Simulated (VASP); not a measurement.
Wanted: the native input for a VASP 6.6.1 run.

```yaml
Task: G0W0 quasiparticle levels
Functional: PBE
Potentials_or_basis: VASP PAW PBE potentials, release 64 (Zn_GW, Se_GW)
Cutoff: 500 eV
k_mesh: 4 × 4 × 4
Occupations: gaussian, width 0.01 eV
Spin: no spin polarisation
Dipole_correction: no
GW_scheme: G0W0
GW_iterations: 1
Cutoff_of_the_response_function: 150
Frequency_points: 96
Empty_bands: 189
Further_INCAR_settings: ALGO = EVGW0; EDIFF = 1e-08; NBANDS = 198
```

Crystal: ZnSe.

```
Zn Se
1.0
     0.00000    2.83242    2.83242
     2.83242    0.00000    2.83242
     2.83242    2.83242    0.00000
Zn Se
1 1
Direct
  0.00000 0.00000 0.00000
  0.25000 0.25000 0.25000
```

One way to write it, as run:

POSCAR

```
ZnSe
1.0
    0.0000000000      2.8324206844      2.8324206844
    2.8324206844      0.0000000000      2.8324206844
    2.8324206844      2.8324206844      0.0000000000
Zn Se
1 1
Direct
    0.0000000000      0.0000000000      0.0000000000
    0.2500000000      0.2500000000      0.2500000000
```

INCAR.step1

```
PREC     = Accurate       # precision mode
ENCUT    = 500            # plane-wave cutoff, eV
EDIFF    = 1E-8           # SCF threshold, eV
ISMEAR   = 0              # smearing method
SIGMA    = 0.01           # smearing width, eV
LREAL    = F              # projectors in reciprocal space
LASPH    = T              # aspherical terms in the spheres
NELM     = 60             # most SCF steps
ALGO     = Normal         # electronic algorithm
LWAVE    = T              # write WAVECAR
LCHARG   = F              # write CHGCAR
GGA      = PE             # functional
```

INCAR.step2

```
PREC     = Accurate       # precision mode
ENCUT    = 500            # plane-wave cutoff, eV
EDIFF    = 1E-8           # SCF threshold, eV
ISMEAR   = 0              # smearing method
SIGMA    = 0.01           # smearing width, eV
LREAL    = F              # projectors in reciprocal space
LASPH    = T              # aspherical terms in the spheres
NELM     = 1              # most SCF steps
ALGO     = Exact          # electronic algorithm
LWAVE    = T              # write WAVECAR
LCHARG   = F              # write CHGCAR
GGA      = PE             # functional
NBANDS   = 198            # bands
LOPTICS  = T              # frequency-dependent dielectric function
ISTART   = 1
```

INCAR.step3

```
PREC     = Accurate       # precision mode
ENCUT    = 500            # plane-wave cutoff, eV
EDIFF    = 1E-8           # SCF threshold, eV
ISMEAR   = 0              # smearing method
SIGMA    = 0.01           # smearing width, eV
LREAL    = F              # projectors in reciprocal space
LASPH    = T              # aspherical terms in the spheres
ALGO     = EVGW0          # electronic algorithm
LWAVE    = F              # write WAVECAR
LCHARG   = F              # write CHGCAR
GGA      = PE             # functional
NELMGW   = 1            
NBANDS   = 198            # bands
ENCUTGW  = 150.0          # cutoff of the response function
NOMEGA   = 96             # frequency points
PRECFOCK = Fast         
ISTART   = 1            
NBANDSGW = 17           
OMEGAMAX = 30
```

KPOINTS

```
regular mesh
0
Gamma
  4 4 4
```

Potentials or basis: VASP PAW PBE potentials, release 64 (Zn_GW, Se_GW).

Run with:

```console
$ cat potpaw_PBE.64/Zn_GW/POTCAR potpaw_PBE.64/Se_GW/POTCAR > POTCAR
$ cp INCAR.step1 INCAR
$ mpirun -np 1 vasp_std > vasp.out
$ cp INCAR.step2 INCAR
$ mpirun -np 1 vasp_std > vasp.out
$ cp INCAR.step3 INCAR
$ mpirun -np 1 vasp_std > vasp.out
```

It gave:

- Quasiparticle gap: 2.41 eV
- Least direct quasiparticle gap: 2.41 eV
- Band gap of the starting levels on the mesh: 1.27 eV
- Least direct gap of the starting levels on the mesh: 1.27 eV

Caveat: the k points lie up to 0.48 Å⁻¹ apart; bands, screening cutoff and mesh are small and nothing is extrapolated, so the quasiparticle values aren't converged.

Wall time 11 min on 1 thread of Intel Xeon 8259CL (shared host), peak memory 0.53 GiB.
